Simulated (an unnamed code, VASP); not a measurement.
**Two plane-wave programs on Fe**

INCAR

```
PREC = Accurate
ENCUT = 600
EDIFF = 1E-6
ISMEAR = -1
SIGMA = 0.05
LREAL = F
LASPH = T
NELM = 200
ALGO = Normal
ISIF = 2
LWAVE = F
LCHARG = F
ISPIN = 2
MAGMOM = 2.14 -2.14
LORBIT = 11
LMAXMIX = 4
GGA = PE
NBANDS = 19
GGA_COMPAT = F
```

KPOINTS

```
Automatic mesh
0
Gamma
  13 13 13
```

File POSCAR:

```
Fe
1.0
    0.0000000000      2.3076080320      2.3076080320
    2.3076080320      0.0000000000      2.3076080320
    2.3076080320      2.3076080320      0.0000000000
Fe
2
Direct
    0.0000000000      0.0000000000      0.0000000000
    0.5000000000      0.5000000000      0.5000000000
```

Input for the unnamed code:

```yaml
crystal:
  lattice:
    - [0.0, 2.307608032, 2.307608032]
    - [2.307608032, 0.0, 2.307608032]
    - [2.307608032, 2.307608032, 0.0]
  atoms:
    - { symbol: Fe, position: [0.0, 0.0, 0.0], spin: 2.14 }
    - { symbol: Fe, position: [0.5, 0.5, 0.5], spin: -2.14 }
hamiltonian:
  xc: pbe
  pseudopotentials:
    kind: paw
    paw:
      Fe: "pseudopotentials/Fe.paw"
basis:
  ecutwfc: 420
  fft_grid_basis: typed
kpoints:
  mp_grid: { grid: [13, 13, 13], shift: [0, 0, 0] }
magnetization:
  spin_polarized: true
scf:
  occupations: { method: fermi_dirac, width: 0.05 }
  lower_state_search: "off"
output:
  stress: true
```

Alike in both runs: task single point; functional PBE; k mesh 13 × 13 × 13; occupations fermi-dirac, width 0.05 eV; collinear spin.

```csv
,VASP,unnamed code
version,VASP 6.6.1,unnamed code
potentials or method,"VASP PAW PBE potentials, release 64 (Fe)","plane waves (420 eV) with PAW, scalar-relativistic"
plane-wave cutoff (eV),600,420
valence electrons in the cell,16,32
```

```tsv
	VASP	unnamed code	unnamed code less VASP
pressure (GPa)	0.4	2.0	+1.55
net moment per atom (μB)	0.00	0.00	0.000
size of the moment on the site where the two differ most (μB)	1.46	1.44	-0.022
```

Site moments also hang on the region over which each program counts them. VASP's potentials hold 16 valence electrons a cell and the unnamed code's 32, so a difference there can come from the potentials and not from the codes.

Run times:

|  | unnamed code | VASP |
| --- | --- | --- |
| wall time | 7.6 s | not given |
| run on | 1 thread | 1 core |
| processor | Intel Xeon Platinum 8259CL (Skylake/Cascade Lake) | Intel Xeon 6975P-C |
| launch command | `dft run input.yaml --threads 1 --pin off --max-ram 3584MiB --backend cpu --events-out ev --progress --plain --runs-dir out` | `mpirun -np 1 vasp_std > vasp.out` |

Each time is that of a single run on a host shared with other jobs, which can slow it. A run may also have computed things that aren't shown. The unnamed code was a development build. These times show the scale of the cost.
